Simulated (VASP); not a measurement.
# BP (hm.eA) (Imm2) in VASP: notebook, part 2 of 2

VASP 6.6.1. Earlier steps stand in the parts before.

### Step 3. Single point, PBE

This run uses another cell than the first one, of 11.44 Å³/atom, 0.992 times its volume.

File INCAR:

```
  ALGO = Normal
  EDIFF = 1E-6
  ENCUT = 500
  GGA = PE
  GGA_COMPAT = F
  ISIF = 2
  ISMEAR = 0
  LASPH = T
  LCHARG = F
  LREAL = F
  LWAVE = F
  NBANDS = 16
  NELM = 120
  PREC = Accurate
  SIGMA = 0.02
```

File KPOINTS:

```
k-points
0
Gamma
  8 6 8
```

File POSCAR:

```
BP
1.0
    3.1645438363      0.0000000000      0.0000000000
    0.0000000000      4.4753407433      0.0000000000
    0.0000000000      0.0000000000      3.2303009604
B P
2 2
Direct
    0.0000000000     -0.0009664112      0.0000060500
    0.5000000000      0.4990335888      0.5000060500
    0.5000000000      0.2509664112      0.0000060500
    0.0000000000      0.7509664112      0.5000060500
```

Potentials or basis: VASP PAW PBE potentials, release 64 (B, P).

Launch:

```bash
$ cat potpaw_PBE.64/B/POTCAR potpaw_PBE.64/P/POTCAR > POTCAR
$ mpirun -np 1 vasp_std > vasp.out
```

OUTCAR:

```text
EDIFF = 1E-6
   ENCUT = 500
   GGA = PE
   ISIF = 2
   ISMEAR = 0
   LASPH = T
   LREAL = F
   NELM = 120
   PREC = Accurate

 ion  position               nearest neighbor table
   1  0.000  0.999  0.000-   3 1.94   3 1.94   4 1.96   4 1.96
   2  0.500  0.499  0.500-   4 1.94   4 1.94   3 1.96   3 1.96
   3  0.500  0.251  0.000-   1 1.94   1 1.94   2 1.96   2 1.96
   4  0.000  0.751  0.500-   2 1.94   2 1.94   1 1.96   1 1.96

  LATTYP: Found a simple orthorhombic cell.
[... 662 lines left out ...]
      6       3.7902      2.00000
[... 8 lines left out ...]
     15      15.3971      0.00000
     16      17.8636      0.00000

 [... further k-points ...]
[... 5 lines left out ...]
  --------------------------------------------------------------------------------------
  -------------------------------------------------------------------------------------
  Total        2.1861258      1.8096301     -0.0734573      0.0000000      0.0000000      0.0000000
  in kB       76.5606357     63.3753234     -2.5725600      0.0000000      0.0000000      0.0000000
  external PRESSURE =      45.7877997 kB  Pullay stress =       0.0000000 kB

 VOLUME and BASIS-vectors are now :
 -----------------------------------------------------------------------------
  energy-cutoff  :      500.00
  volume of cell :       45.75
      direct lattice vectors                 reciprocal lattice vectors
     3.164543836  0.000000000  0.000000000     0.316001311  0.000000000  0.000000000
     0.000000000  4.475340743  0.000000000     0.000000000  0.223446673  0.000000000
     0.000000000  0.000000000  3.230300960     0.000000000  0.000000000  0.309568679

 POSITION                                       TOTAL-FORCE (eV/Angst)
 -----------------------------------------------------------------------------------
      0.00000      4.47102      0.00002         0.000000      0.001137      0.000000
      1.58227      2.23335      1.61517         0.000000      0.001137      0.000000
      1.58227      1.12316      0.00002        -0.000000     -0.001137     -0.000000
      0.00000      3.36083      1.61517         0.000000     -0.001137     -0.000000
 -----------------------------------------------------------------------------------
    total drift:                               -0.000000      0.000087     -0.000000

  FREE ENERGIE OF THE ION-ELECTRON SYSTEM (eV)
  ---------------------------------------------------
  free  energy   TOTEN  =       -25.8283373838 eV

  energy  without entropy=      -25.8283373838  energy(sigma->0) =      -25.82833738
```

OSZICAR:

```text
N       E                     dE             d eps       ncg     rms          rms(c)
DAV:   1     0.296226585872E+02    0.29623E+02   -0.68632E+03  3200   0.869E+02
DAV:   2    -0.251952879247E+02   -0.54818E+02   -0.49869E+02  4400   0.151E+02
DAV:   3    -0.273224172527E+02   -0.21271E+01   -0.21157E+01  4352   0.275E+01
DAV:   4    -0.273365332063E+02   -0.14116E-01   -0.14114E-01  3744   0.271E+00
DAV:   5    -0.273366883794E+02   -0.15517E-03   -0.15517E-03  4368   0.276E-01    0.105E+01
DAV:   6    -0.260330654768E+02    0.13036E+01   -0.13078E+00  4088   0.725E+00    0.585E+00
DAV:   7    -0.258429865737E+02    0.19008E+00   -0.44178E-01  4248   0.383E+00    0.171E+00
DAV:   8    -0.258274244030E+02    0.15562E-01   -0.42306E-02  3864   0.131E+00    0.288E-01
DAV:   9    -0.258279943323E+02   -0.56993E-03   -0.25190E-03  4120   0.327E-01    0.113E-01
DAV:  10    -0.258282819003E+02   -0.28757E-03   -0.32431E-04  3784   0.110E-01    0.373E-02
DAV:  11    -0.258283355048E+02   -0.53604E-04   -0.57955E-05  4048   0.479E-02    0.378E-02
DAV:  12    -0.258283373057E+02   -0.18009E-05   -0.53704E-06  3760   0.142E-02    0.704E-03
DAV:  13    -0.258283373838E+02   -0.78085E-07   -0.87555E-07  2768   0.581E-03
   1 F= -.25828337E+02 E0= -.25828337E+02  d E =-.143140E-14
```

Run time: 25 s. Hardware: 1 thread of Intel Xeon Platinum 8375C at 2.90GHz (Ice Lake), shared host; peak memory 0.18 GiB.

Results:

```
Free energy            : -25.8283 eV
Pressure               : 4.6 GPa
Band gap on the k mesh : 1.01 eV
```

### Step 4. Single point, PBE

This run uses another cell than the first one, of 11.44 Å³/atom, 0.992 times its volume.

File INCAR:

```
SYSTEM = BP
PREC     = Accurate       ! precision mode
ENCUT    = 500            ! plane-wave cutoff, eV
EDIFF    = 1E-6           ! SCF threshold, eV
ISMEAR   = 0              ! smearing method
SIGMA    = 0.02           ! smearing width, eV
LREAL    = .FALSE.        ! projectors in reciprocal space
LASPH    = .TRUE.         ! aspherical terms in the spheres
NELM     = 120            ! most SCF steps
ALGO     = Normal         ! electronic algorithm
ISIF     = 2              ! what is computed and relaxed
LWAVE    = .FALSE.        ! write WAVECAR
LCHARG   = .TRUE.         ! write CHGCAR
GGA      = PE             ! functional
LELF     = .TRUE.         ! ELF
LVHAR    = .TRUE.       
NBANDS   = 16             ! bands
GGA_COMPAT= .FALSE.
```

File KPOINTS:

```
Automatic mesh
0
G
  8 6 8
  0 0 0
```

POSCAR is that of step 3.

Launch:

```bash
$ cat potpaw_PBE.64/B/POTCAR potpaw_PBE.64/P/POTCAR > POTCAR
$ mpirun -np 1 vasp_std > vasp.out
```

Run time: 28 s. Hardware: 1 thread of Intel Xeon Platinum 8375C at 2.90GHz (Ice Lake), shared host; peak memory 0.18 GiB.

Results (log left out):

| Property | Result |
| --- | --- |
| Free energy | -25.8283 eV |
| Pressure | 4.6 GPa |
| Band gap on the k mesh | 1.01 eV |

Stress tensor (GPa, compression positive):
```
 7.66  0.00  0.00
 0.00  6.34  0.00
 0.00  0.00 -0.26
```

Levels at points of the mesh, in eV from the valence-band top:
```csv
k point,band 6,band 7,band 8,band 9,band 10,band 11
"(0.00, 0.00, 0.00)",-0.19,0.00,0.00,1.04,1.59,3.23
"(0.50, 0.00, 0.00)",-5.31,-2.21,-2.21,3.59,3.59,6.30
"(0.00, 0.50, 0.00)",-3.06,-2.74,-2.74,1.66,1.66,4.92
"(0.50, 0.50, 0.00)",-2.01,-1.83,-1.83,3.66,3.66,4.48
"(0.00, 0.00, 0.50)",-5.39,-1.99,-1.99,3.87,3.87,6.48
"(0.50, 0.00, 0.50)",-4.23,-4.20,-4.20,1.27,1.27,1.63
"(0.00, 0.50, 0.50)",-1.81,-1.73,-1.73,3.99,3.99,4.71
"(0.50, 0.50, 0.50)",-5.86,-5.67,-5.67,5.37,5.37,6.88
```

A k mesh can miss the band edges.

### Step 5. Single point, PBE

File INCAR:

```
SYSTEM = BP
PREC     = Accurate       ! precision mode
ENCUT    = 500            ! plane-wave cutoff, eV
EDIFF    = 1E-6           ! SCF threshold, eV
ISMEAR   = 0              ! smearing method
SIGMA    = 0.02           ! smearing width, eV
LREAL    = .False.        ! projectors in reciprocal space
LASPH    = .True.         ! aspherical terms in the spheres
NELM     = 120            ! most SCF steps
ALGO     = Normal         ! electronic algorithm
ISIF     = 2              ! what is computed and relaxed
LWAVE    = .False.        ! write WAVECAR
LCHARG   = .False.        ! write CHGCAR
GGA      = PE             ! functional
NBANDS   = 16             ! bands
GGA_COMPAT= .False.
```

File KPOINTS:

```
Automatic mesh
0
Gamma
  8 6 8
  0 0 0
```

File POSCAR:

```
BP
1.0
    3.1645438363      0.0000000000      0.0000000000
    0.0000000000      4.4753407433      0.0000000000
    0.0000000000      0.0000000000      3.2578266773
B P
2 2
Direct
    0.0000000000      0.0000000000      0.0000000000
    0.5000000000      0.5000000000      0.5000121000
    0.5000000000      0.2500000000      0.0000000000
    0.0000000000      0.7500000000      0.5000121000
```

Launch:

```bash
$ cat potpaw_PBE.64/B/POTCAR potpaw_PBE.64/P/POTCAR > POTCAR
$ mpirun -np 1 vasp_std > vasp.out
```

It took 24 s on 1 thread of Intel Xeon Platinum 8375C at 2.90GHz (Ice Lake), shared host; peak memory 0.18 GiB.

It converged, with:

```yaml
Free_energy: -25.8211 eV
Pressure: 3.2 GPa
Largest_force: 0.231 eV/Å
Band_gap_on_the_k_mesh: 0.95 eV
```

Forces on the atoms (eV/Å):
```
B    0.000 -0.231  0.001
B    0.000 -0.231 -0.001
P    0.000  0.231  0.001
P    0.000  0.231 -0.001
```

Stress tensor (GPa, compression positive):
```
 8.11  0.00  0.00
 0.00  5.65  0.00
 0.00  0.00 -4.16
```

Levels at points of the mesh, in eV from the valence-band top:
| k point | band 6 | band 7 | band 8 | band 9 | band 10 | band 11 |
| --- | --- | --- | --- | --- | --- | --- |
| (0.00, 0.00, 0.00) | -0.16 | -0.10 | 0.00 | 0.96 | 1.59 | 3.07 |
| (0.50, 0.00, 0.00) | -5.25 | -2.23 | -2.23 | 3.51 | 3.51 | 6.16 |
| (0.00, 0.50, 0.00) | -3.11 | -2.74 | -2.74 | 1.62 | 1.62 | 4.90 |
| (0.50, 0.50, 0.00) | -2.03 | -1.88 | -1.88 | 3.50 | 3.50 | 4.34 |
| (0.00, 0.00, 0.50) | -5.37 | -2.04 | -2.04 | 3.82 | 3.82 | 6.52 |
| (0.50, 0.00, 0.50) | -4.21 | -4.17 | -4.17 | 1.28 | 1.28 | 1.63 |
| (0.00, 0.50, 0.50) | -1.86 | -1.65 | -1.65 | 3.98 | 3.98 | 4.61 |
| (0.50, 0.50, 0.50) | -5.82 | -5.64 | -5.64 | 5.40 | 5.40 | 6.87 |

### Step 6. Summary

| cell | k mesh | smearing | gap on the mesh (eV) | pressure (GPa) | largest force (eV/Å) |
| --- | --- | --- | --- | --- | --- |
| a = 3.165, b = 4.475, c = 3.258 Å, 4 atoms | 6 × 4 × 6 | gaussian 0.1 eV | 0.96 | 3.2 | 0.23 |
| a = 3.165, b = 4.475, c = 3.230 Å, 4 atoms | 8 × 6 × 8 | gaussian 0.02 eV | 1.01 | 4.6 | - |
| a = 3.165, b = 4.475, c = 3.258 Å, 4 atoms | 8 × 6 × 8 | gaussian 0.02 eV | 0.95 | 3.2 | 0.23 |

Alike in all rows: task single point; level PBE; potentials or basis VASP PAW PBE potentials, release 64 (B, P); no spin polarisation; cutoff (eV) 500.

Total energies depend on the potentials used, so only differences within one code and one set of settings carry meaning.
